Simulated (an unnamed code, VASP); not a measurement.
# One calculation of Hf3F, two programs

File INCAR:

```
PREC = Accurate ; ENCUT = 520
EDIFF = 1E-6 ; ISMEAR = 0
SIGMA = 0.1 ; LREAL = F
LASPH = T ; NELM = 100
ALGO = Normal ; ISIF = 2
LWAVE = F ; LCHARG = F
LDIPOL = T ; IDIPOL = 3
DIPOL = 0.5 0.5 0.334 ; NBANDS = 26
```

The input KPOINTS:

```
regular mesh
0
Gamma
  9 9 1
```

POSCAR

```
Hf3F
1.0
    3.0829071749      0.0000000000      0.0000000000
    0.0000000000      3.0829071749      0.0000000000
    0.0000000000      0.0000000000     21.0927836031
Hf F
3 1
Direct
    0.5000000000      0.5000000000      0.1896383178
    0.0000000000      0.0000000000      0.2867330108
    0.5000000000      0.5000000000      0.3836754672
    1.0000000000      1.0000000000      0.4756500513
```

Input for the unnamed code:

```yaml
crystal:
  lattice:
    - [3.0829071749, 0.0, 0.0]
    - [0.0, 3.0829071749, 0.0]
    - [0.0, 0.0, 21.0927836031]
  atoms:
    - { symbol: Hf, position: [0.5, 0.5, 0.1896383178] }
    - { symbol: Hf, position: [0.0, 0.0, 0.2867330108] }
    - { symbol: Hf, position: [0.5, 0.5, 0.3836754672] }
    - { symbol: F, position: [1.0, 1.0, 0.4756500513] }
basis:
  ecutwfc: 420
kpoints:
  mp_grid: { grid: [9, 9, 1] }
hamiltonian:
  xc: lda
scf:
  occupations: { method: gaussian, width: 0.1 }
output:
  forces: true
  eigenvalues: true
efield:
  axis: 3
  dipole_correction: true
  ramp_width: 0.04
```

Alike in both runs: task single point; functional LDA; k mesh 9 × 9 × 1; occupations gaussian, width 0.1 eV; no spin polarisation.

|  | VASP | unnamed code |
| --- | --- | --- |
| version | VASP 6.6.1 | unnamed code |
| potentials or method | VASP PAW LDA potentials, release 64 (Hf_pv, F) | scalar-relativistic, plane waves, PAW |
| plane-wave cutoff (eV) | 520 | 420 |
| valence electrons in the cell | 37 | 85 |

The unnamed code gave:

```
gap on the k mesh at the Fermi level (eV) : none
rms of the force components (eV/Å)        : 1.465
```

Task: Estimate VASP's values.

Result: gap on the k mesh at the Fermi level (eV): none; rms of the force components (eV/Å): 1.469.

LDA's correlation is that of Perdew and Zunger in VASP and of Perdew and Wang (1992) in the unnamed code. Atom by atom the forces differ by 0.005 eV/Å (rms over components). A gap of «none» marks a metal or a gap that the smearing closes. VASP's potentials hold 37 valence electrons a cell and the unnamed code's 85, so a difference there can come from the potentials and not from the codes.

Neither program's run includes spin-orbit coupling.

Time and hardware:

- unnamed code: 22 s of wall time on 1 thread of an AMD EPYC 7R43 (Zen 3), started by `dft run input.yaml --threads 1 --pin off --max-ram 3072MiB --backend cpu --events-out ev --progress --plain --runs-dir out`.

Each time is that of a single run on a host shared with other jobs, which can slow it. A time includes anything else that the run computed. The unnamed code was a development build. These times show the scale of the cost.
